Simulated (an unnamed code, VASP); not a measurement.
## One calculation of Si, two programs

```
Si
1.0
     0.02173    2.71130    2.68956
     2.71130    0.02173    2.68956
     2.73303    2.73303    0.00000
Si
2
Cartesian
  0.0000 0.0000 0.0062
  1.3665 1.3665 1.3386
```

Change from the starting cell: strained cell.

Alike in both runs: functional PBEsol; k mesh 10 × 10 × 10; occupations gaussian, width 0.02 eV; no spin polarisation.

The unnamed code relaxed the structure, and its values are those at the end. VASP's run is a single point on that final structure, the one shown.

|  | VASP | unnamed code |
| --- | --- | --- |
| version | VASP 6.6.1 | unnamed code |
| potentials or method | VASP PAW PBE potentials, release 64 (Si) | scalar-relativistic, plane waves, PAW |
| plane-wave cutoff (eV) | 500 | 420 |
| valence electrons in the cell | 8 | 8 |

VASP gave:

- gap on the k mesh at the Fermi level (eV): 0.32
- least direct gap on the mesh (eV): 2.38
- pressure (GPa): 1.5

Problem. Estimate the unnamed code's values.

Solution. gap on the k mesh at the Fermi level (eV): 0.33; least direct gap on the mesh (eV): 2.39; pressure (GPa): 1.4.

VASP's potentials were made for PBE, not for PBEsol, and the unnamed code warns of the same on its side. The unnamed code's warnings: stress scf threshold loose.

Run times:

- unnamed code: 25 s of wall time on 3 threads of an Intel Xeon at 2.6 GHz (Ice Lake), started by `dft run input.yaml --threads 3 --pin off --max-ram 6144MiB --backend cpu --events-out ev --progress --plain --runs-dir out`.

Each time is that of a single run on a host shared with other jobs, which can slow it. The unnamed code's time covers its whole relaxation, of 4 steps. The unnamed code was a development build.
